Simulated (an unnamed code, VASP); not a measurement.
Na3Zn2N in VASP and in the unnamed code

INCAR

```
ALGO = Normal
EDIFF = 1E-6
ENCUT = 520
GGA = PE
ISIF = 2
ISMEAR = 0
LASPH = True
LCHARG = False
LREAL = False
LWAVE = False
NBANDS = 34
NELM = 60
PREC = Accurate
SIGMA = 0.1
```

Contents of KPOINTS:

```
k-points
0
Gamma
  6 6 4
```

File POSCAR:

```
Na3Zn2N
1.0
    4.1697889400      0.0000000000      0.0000000000
   -2.0848944700      3.6111431500      0.0000000000
    0.0000000000      0.0000000000      7.1521727600
Na Zn N
3 2 1
Direct
    0.0000000000      0.0000000000      0.5000000000
    0.3333333300      0.6666666700      0.0000000000
    0.6666666700      0.3333333300      0.0000000000
    0.0000000000      0.0000000000      0.7887114500
    0.0000000000      0.0000000000      0.2112885500
    0.0000000000      0.0000000000      0.0000000000
```

Input for the unnamed code:

```yaml
crystal:
  lattice:
    - [4.16978894, 0.0, 0.0]
    - [-2.08489447, 3.61114315, 0.0]
    - [0.0, 0.0, 7.15217276]
  atoms:
    - { symbol: Na, position: [0.0, 0.0, 0.5] }
    - { symbol: Na, position: [0.33333333, 0.66666667, 0.0] }
    - { symbol: Na, position: [0.66666667, 0.33333333, 0.0] }
    - { symbol: Zn, position: [0.0, 0.0, 0.78871145] }
    - { symbol: Zn, position: [0.0, 0.0, 0.21128855] }
    - { symbol: "N", position: [0.0, 0.0, 0.0] }
basis:
  ecutwfc: 420
kpoints:
  mp_grid: { grid: [6, 6, 4] }
hamiltonian:
  xc: pbe
scf:
  occupations: { method: gaussian, width: 0.1 }
  lower_state_search: "off"
output:
  forces: true
  stress: true
  eigenvalues: true
```

Alike in both runs: task single point; functional PBE; k mesh 6 × 6 × 4; occupations gaussian, width 0.1 eV; no spin polarisation.

|  | VASP | unnamed code |
| --- | --- | --- |
| version | VASP 6.6.1 | unnamed code |
| potentials or method | VASP PAW PBE potentials, release 64 (Na_pv, Zn, N) | scalar-relativistic, plane waves, PAW |
| plane-wave cutoff (eV) | 520 | 420 |
| valence electrons in the cell | 50 | 56 |

The unnamed code gave:

```
gap on the k mesh at the Fermi level (eV) : none
rms of the force components (eV/Å)        : 3.585
```

What did VASP give for the same quantities?

gap on the k mesh at the Fermi level (eV): none; rms of the force components (eV/Å): 3.701.

Atom by atom the forces differ by 0.116 eV/Å (rms over components). A gap of «none» marks a metal or a gap that the smearing closes. VASP's potentials hold 50 valence electrons a cell and the unnamed code's 56, so a difference there can come from the potentials and not from the codes.

Run times:

- unnamed code: 5.2 s of wall time on 1 thread of an Arm Neoverse V1, started by `dft run input.yaml --threads 1 --pin off --max-ram 2560MiB --backend cpu --events-out ev --progress --plain --runs-dir out`.

Each run was timed once on a host shared with other jobs, which can slow it. A time includes anything else that the run computed. The unnamed code was a development build. These times show the scale of the cost.
